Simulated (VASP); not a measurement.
# CrO2 (P-3m1) in VASP: notebook, part 2 of 3

VASP 6.6.1. The steps go on from the part before.

### 3 Single point, PBE+D3(BJ), collinear spin, ferromagnetic start

This run uses another cell than the first one, of 10.82 Å³/atom.

Contents of INCAR:

```
SYSTEM = CrO2
  ALGO = Normal
  EDIFF = 1E-6
  ENCUT = 520
  GGA = PE
  ISIF = 2
  ISMEAR = 0
  ISPIN = 2
  IVDW = 12
  LASPH = .TRUE.
  LCHARG = .TRUE.
  LELF = .TRUE.
  LMAXMIX = 4
  LORBIT = 11
  LREAL = .FALSE.
  LVHAR = .TRUE.
  LWAVE = .FALSE.
  MAGMOM = 3 0 0
  NBANDS = 23
  NELM = 150
  PREC = Accurate
  SIGMA = 0.1
```

Contents of KPOINTS:

```
k-points
0
G
  6 6 4
  0 0 0
```

Contents of POSCAR:

```
CrO2
1.0
    2.8794949981      0.0000000000      0.0000000000
   -1.4397474991      2.4937158185      0.0000000000
    0.0000000000      0.0000000000      4.5223243222
Cr O
1 2
Direct
    0.0000000000      0.0000000000      0.0000000000
    0.3333333333      0.6666666667      0.7892480741
    0.6666666667      0.3333333333      0.2107519259
```

Potentials or basis: VASP PAW PBE potentials, release 64 (Cr_pv, O).

Command:

```bash
$ cat potpaw_PBE.64/Cr_pv/POTCAR potpaw_PBE.64/O/POTCAR > POTCAR
$ mpirun -np 1 vasp_std > vasp.out
```

OUTCAR:

```text
SYSTEM = CrO2
   EDIFF = 1E-6
   ENCUT = 520
   GGA = PE
   ISIF = 2
   ISMEAR = 0
   ISPIN = 2
   IVDW = 12
   LASPH = .TRUE.
   LORBIT = 11
   LREAL = .FALSE.
   NELM = 150
   PREC = Accurate
 IVDW          = 12

 ion  position               nearest neighbor table
   1  0.000  0.000  0.000-   2 1.92   3 1.92   3 1.92   2 1.92   3 1.92   2 1.92
   2  0.333  0.667  0.789-   1 1.92   1 1.92   1 1.92
   3  0.667  0.333  0.211-   1 1.92   1 1.92   1 1.92

  LATTYP: Found a hexagonal cell.
 ALAT       =     2.8794949981
 C/A-ratio  =     1.5705268893

  Lattice vectors:

 A1 = (   2.8794949981,   0.0000000000,   0.0000000000)
 A2 = (  -1.4397474991,   2.4937158185,   0.0000000000)
 A3 = (   0.0000000000,   0.0000000000,   4.5223243222)

Analysis of symmetry for initial positions (statically):
=====================================================================
 Subroutine PRICEL returns:
 Original cell was already a primitive cell.

 Routine SETGRP: Setting up the symmetry group for a
 hexagonal supercell.

[... 1442 lines left out ...]
------------------------ aborting loop because EDIFF is reached ----------------------------------------

 Edisp (eV)   -0.48171

 E8    (eV) :    -0.1708

  FORCE on cell =-STRESS in cart. coord.  units (eV):
  Direction    XX          YY          ZZ          XY          YZ          ZX
  --------------------------------------------------------------------------------------
  -------------------------------------------------------------------------------------
  Total       0.17313     0.17313     0.02573    -0.00000     0.00000    -0.00000
  in kB       8.54212     8.54212     1.26962    -0.00000     0.00000    -0.00000
  external pressure =        6.12 kB  Pullay stress =        0.00 kB

 VOLUME and BASIS-vectors are now :
 -----------------------------------------------------------------------------
  energy-cutoff  :      520.00
  volume of cell :       32.47
      direct lattice vectors                 reciprocal lattice vectors
     2.879494998  0.000000000  0.000000000     0.347283118  0.200504001  0.000000000
    -1.439747499  2.493715819  0.000000000     0.000000000  0.401008003  0.000000000
     0.000000000  0.000000000  4.522324322     0.000000000  0.000000000  0.221125229

 POSITION                                       TOTAL-FORCE (eV/Angst)
 -----------------------------------------------------------------------------------
      0.00000      0.00000      0.00000        -0.000000      0.000000      0.000000
     -0.00000      1.66248      3.56924        -0.000000      0.000000     -0.067525
      1.43975      0.83124      0.95309         0.000000     -0.000000      0.067525
 -----------------------------------------------------------------------------------
    total drift:                                0.000000     -0.000000     -0.000000

  FREE ENERGIE OF THE ION-ELECTRON SYSTEM (eV)
  ---------------------------------------------------
  free  energy   TOTEN  =       -25.1538898107 eV

  energy  without entropy=      -25.1442372084  energy(sigma->0) =      -25.14906351

 total charge

# of ion       s       p       d       tot
------------------------------------------
    1        0.363   6.453   4.076  10.892
    2        1.582   3.425   0.000   5.006
    3        1.582   3.425   0.000   5.006
--------------------------------------------------
tot          3.526  13.302   4.076  20.905

 magnetization (x)

# of ion       s       p       d       tot
------------------------------------------
    1        0.029   0.019   2.023   2.071
    2       -0.000  -0.060   0.000  -0.060
    3       -0.000  -0.060   0.000  -0.060
--------------------------------------------------
tot          0.029  -0.102   2.023   1.950
```

OSZICAR:

```text
N       E                     dE             d eps       ncg     rms          rms(c)
DAV:   1     0.231680794250E+03    0.23168E+03   -0.12892E+04  2216   0.110E+03
DAV:   2    -0.194531494703E+02   -0.25113E+03   -0.23659E+03  2453   0.344E+02
DAV:   3    -0.320921487513E+02   -0.12639E+02   -0.12548E+02  2635   0.847E+01
DAV:   4    -0.321877479588E+02   -0.95599E-01   -0.95585E-01  2362   0.799E+00
DAV:   5    -0.321885133494E+02   -0.76539E-03   -0.76539E-03  2593   0.683E-01    0.298E+01
DAV:   6    -0.299516152167E+02    0.22369E+01   -0.85949E+01  2586   0.687E+01    0.322E+01
DAV:   7    -0.260241081278E+02    0.39275E+01   -0.88304E+01  2376   0.703E+01    0.133E+01
DAV:   8    -0.248065939274E+02    0.12175E+01   -0.32419E+00  2446   0.151E+01    0.476E+00
DAV:   9    -0.246648884495E+02    0.14171E+00   -0.95723E-01  2758   0.716E+00    0.176E+00
DAV:  10    -0.246713630642E+02   -0.64746E-02   -0.53149E-02  2250   0.168E+00    0.896E-01
DAV:  11    -0.246720577292E+02   -0.69467E-03   -0.92093E-03  2264   0.802E-01    0.369E-01
DAV:  12    -0.246722594794E+02   -0.20175E-03   -0.16330E-03  2264   0.306E-01    0.179E-01
DAV:  13    -0.246721693460E+02    0.90133E-04   -0.43425E-04  2488   0.172E-01    0.875E-02
DAV:  14    -0.246721725170E+02   -0.31710E-05   -0.25479E-04  2285   0.128E-01    0.142E-02
DAV:  15    -0.246721767750E+02   -0.42580E-05   -0.16885E-05  2313   0.277E-02    0.974E-03
DAV:  16    -0.246721771481E+02   -0.37308E-06   -0.23423E-06  2124   0.129E-02
   1 F= -.25153890E+02 E0= -.25149064E+02  d E =-.965260E-02  mag=     2.0000
```

Run time: 78 s. Hardware: 1 thread of Oxide Virtual Turin-like, shared host; peak memory 0.16 GiB.

What came out:

```yaml
Free_energy: -25.1539 eV
Pressure: 0.6 GPa
Largest_force: 0.068 eV/Å
Band_gap_on_the_k_mesh: zero (filled and empty bands overlap)
Net_moment: 2.00 μB per cell
Site_moments: Cr +2.07; O -0.06 μB
Valence_electrons_inside_the_program's_atomic_spheres: Cr 10.89; O 5.01
Dispersion_energy_per_atom: -0.161 eV
```

Forces in eV/Å, atoms in the order of the input:
```
Cr   0.000  0.000  0.000
O    0.000  0.000 -0.068
O    0.000  0.000  0.068
```

Stress tensor (GPa, compression positive):
```
0.85 0.00 0.00
0.00 0.85 0.00
0.00 0.00 0.13
```

Caveat: the k points lie up to 0.42 Å⁻¹ apart; an empty level that is flat over the whole mesh can mark a ghost state of the potentials, or a narrow d or f band; a cell with one magnetic atom can't hold antiferromagnetic order, which such compounds often take; semilocal functionals often make such compounds metallic where correlation or magnetic order opens a gap, which also shifts bond lengths. With open d or f shells a metallic result of PBE can be an artefact of self-interaction; +U or a hybrid may open a gap.

### 4 Single point, PBE+D3(BJ), collinear spin, ferromagnetic start

Contents of INCAR:

```
SYSTEM = CrO2
PREC     = Accurate       ! precision mode
ENCUT    = 520            ! plane-wave cutoff, eV
EDIFF    = 1E-6           ! SCF threshold, eV
ISMEAR   = 0              ! smearing method
SIGMA    = 0.1            ! smearing width, eV
LREAL    = .FALSE.        ! projectors in reciprocal space
LASPH    = .TRUE.         ! aspherical terms in the spheres
NELM     = 150            ! most SCF steps
ALGO     = Fast           ! electronic algorithm
ISIF     = 2              ! what is computed and relaxed
LWAVE    = .FALSE.        ! write WAVECAR
LCHARG   = .FALSE.        ! write CHGCAR
ISPIN    = 2              ! spin polarisation
MAGMOM   = 3 0 0          ! initial moments
LORBIT   = 11             ! projections on sites
LMAXMIX  = 4              ! l up to which the mixer works
GGA      = PE             ! functional
IVDW     = 12             ! dispersion correction
NBANDS   = 23             ! bands
```

Contents of KPOINTS:

```
Automatic mesh
0
G
  6 6 4
  0 0 0
```

Contents of POSCAR:

```
CrO2
1.0
    2.8905000000      0.0000000000      0.0000000000
   -1.4452500000      2.5032464300      0.0000000000
    0.0000000000      0.0000000000      4.6172468900
Cr O
1 2
Direct
    0.0000000000      0.0000000000      0.0000000000
    0.3333333300      0.6666666700      0.7421429900
    0.6666666700      0.3333333300      0.2578570100
```

Potentials or basis: VASP PAW PBE potentials, release 64 (Cr_pv, O).

Command:

```bash
$ cat potpaw_PBE.64/Cr_pv/POTCAR potpaw_PBE.64/O/POTCAR > POTCAR
$ mpirun -np 1 vasp_std > vasp.out
```

OUTCAR:

```text
SYSTEM = CrO2
   PREC = Accurate
   ENCUT = 520
   EDIFF = 1E-6
   ISMEAR = 0
   LREAL = .FALSE.
   LASPH = .TRUE.
   NELM = 150
   ISIF = 2
   ISPIN = 2
   LORBIT = 11
   GGA = PE
   IVDW = 12
 IVDW          = 12

 ion  position               nearest neighbor table
   1  0.000  0.000  0.000-   2 2.05   3 2.05   3 2.05   2 2.05   3 2.05   2 2.05
   2  0.333  0.667  0.742-   1 2.05   1 2.05   1 2.05
   3  0.667  0.333  0.258-   1 2.05   1 2.05   1 2.05

  LATTYP: Found a hexagonal cell.
 ALAT       =     2.8905000000
 C/A-ratio  =     1.5973869192

  Lattice vectors:

 A1 = (   2.8905000000,   0.0000000000,   0.0000000000)
 A2 = (  -1.4452500000,   2.5032464300,   0.0000000000)
 A3 = (   0.0000000000,   0.0000000000,   4.6172468900)

Analysis of symmetry for initial positions (statically):
=====================================================================
 Subroutine PRICEL returns:
 Original cell was already a primitive cell.

 Routine SETGRP: Setting up the symmetry group for a
 hexagonal supercell.

[... 1443 lines left out ...]
------------------------ aborting loop because EDIFF is reached ----------------------------------------

 Edisp (eV)   -0.47101

 E8    (eV) :    -0.1673

  FORCE on cell =-STRESS in cart. coord.  units (eV):
  Direction    XX          YY          ZZ          XY          YZ          ZX
  --------------------------------------------------------------------------------------
  -------------------------------------------------------------------------------------
  Total      -4.09485    -4.09485    -8.11830     0.00000     0.00000     0.00000
  in kB    -196.37641  -196.37641  -389.32809     0.00000     0.00000     0.00000
  external pressure =     -260.69 kB  Pullay stress =        0.00 kB

 VOLUME and BASIS-vectors are now :
 -----------------------------------------------------------------------------
  energy-cutoff  :      520.00
  volume of cell :       33.41
      direct lattice vectors                 reciprocal lattice vectors
     2.890500000  0.000000000  0.000000000     0.345960906  0.199740622  0.000000000
    -1.445250000  2.503246430  0.000000000     0.000000000  0.399481245  0.000000000
     0.000000000  0.000000000  4.617246890     0.000000000  0.000000000  0.216579278

 POSITION                                       TOTAL-FORCE (eV/Angst)
 -----------------------------------------------------------------------------------
      0.00000      0.00000      0.00000         0.000000      0.000000      0.000000
     -0.00000      1.66883      3.42666         0.000000     -0.000000      3.605146
      1.44525      0.83442      1.19059        -0.000000      0.000000     -3.605146
 -----------------------------------------------------------------------------------
    total drift:                               -0.000000      0.000000     -0.000000

  FREE ENERGIE OF THE ION-ELECTRON SYSTEM (eV)
  ---------------------------------------------------
  free  energy   TOTEN  =       -24.2162121971 eV

  energy  without entropy=      -24.2053478099  energy(sigma->0) =      -24.21078000

 total charge

# of ion       s       p       d       tot
------------------------------------------
    1        0.302   6.330   3.912  10.544
    2        1.590   3.290   0.000   4.880
    3        1.590   3.290   0.000   4.880
--------------------------------------------------
tot          3.482  12.911   3.912  20.305

 magnetization (x)

# of ion       s       p       d       tot
------------------------------------------
    1        0.022   0.017   2.100   2.139
    2        0.000  -0.095   0.000  -0.095
    3        0.000  -0.095   0.000  -0.095
--------------------------------------------------
tot          0.023  -0.173   2.100   1.949
```

OSZICAR:

```text
N       E                     dE             d eps       ncg     rms          rms(c)
DAV:   1     0.226871640686E+03    0.22687E+03   -0.12776E+04  2208   0.109E+03
DAV:   2    -0.197039554204E+02   -0.24658E+03   -0.23283E+03  2474   0.340E+02
DAV:   3    -0.318536116793E+02   -0.12150E+02   -0.12064E+02  2558   0.828E+01
DAV:   4    -0.319427347689E+02   -0.89123E-01   -0.89113E-01  2404   0.772E+00
DAV:   5    -0.319434444606E+02   -0.70969E-03   -0.70969E-03  2544   0.662E-01    0.244E+01
RMM:   6    -0.379727719841E+02   -0.60293E+01   -0.34076E+01  2610   0.437E+01    0.494E+01
RMM:   7    -0.254102564646E+02    0.12563E+02   -0.75053E+00  2410   0.192E+01    0.117E+01
RMM:   8    -0.238655324638E+02    0.15447E+01   -0.72344E-01  2481   0.622E+00    0.539E+00
RMM:   9    -0.237477598027E+02    0.11777E+00   -0.15770E-01  2515   0.300E+00    0.276E+00
RMM:  10    -0.237364423141E+02    0.11317E-01   -0.19512E-02  2600   0.116E+00    0.137E+00
RMM:  11    -0.237448883968E+02   -0.84461E-02   -0.65406E-03  2540   0.662E-01    0.787E-01
RMM:  12    -0.237449452970E+02   -0.56900E-04   -0.14664E-03  2576   0.328E-01    0.458E-01
RMM:  13    -0.237450432432E+02   -0.97946E-04   -0.63760E-04  2615   0.219E-01    0.167E-01
RMM:  14    -0.237451611286E+02   -0.11789E-03   -0.17578E-04  2610   0.122E-01    0.883E-02
RMM:  15    -0.237451926922E+02   -0.31564E-04   -0.40139E-05  2555   0.578E-02    0.282E-02
RMM:  16    -0.237452001829E+02   -0.74907E-05   -0.87756E-06  2638   0.259E-02    0.721E-03
RMM:  17    -0.237452007411E+02   -0.55823E-06   -0.12763E-06  1931   0.104E-02
   1 F= -.24216212E+02 E0= -.24210780E+02  d E =-.108644E-01  mag=     2.0000
```

It took 61 s on 1 thread of Oxide Virtual Turin-like, shared host; peak memory 0.16 GiB.

What came out:

- Free energy: -24.2162 eV
- Pressure: -26.1 GPa
- Largest force: 3.605 eV/Å
- Band gap on the k mesh: zero (filled and empty bands overlap)
- Net moment: 2.00 μB per cell
- Site moments: Cr +2.14; O -0.10 μB
- Valence electrons inside the program's atomic spheres: Cr 10.54; O 4.88
- Dispersion energy per atom: -0.157 eV

Forces on the atoms (eV/Å):
```
Cr   0.000  0.000  0.000
O    0.000  0.000  3.605
O    0.000  0.000 -3.605
```

Stress tensor (GPa, compression positive):
```
-19.64   0.00   0.00
  0.00 -19.64   0.00
  0.00   0.00 -38.93
```

Caveat: the k points lie up to 0.42 Å⁻¹ apart; an empty level that is flat over the whole mesh can mark a ghost state of the potentials, or a narrow d or f band; a cell with one magnetic atom can't hold antiferromagnetic order, which such compounds often take; semilocal functionals often make such compounds metallic where correlation or magnetic order opens a gap, which also shifts bond lengths; forces of over 1 eV/Å act on the atoms, so gaps and moduli don't describe the material at rest.

[end of part 2 of 3]
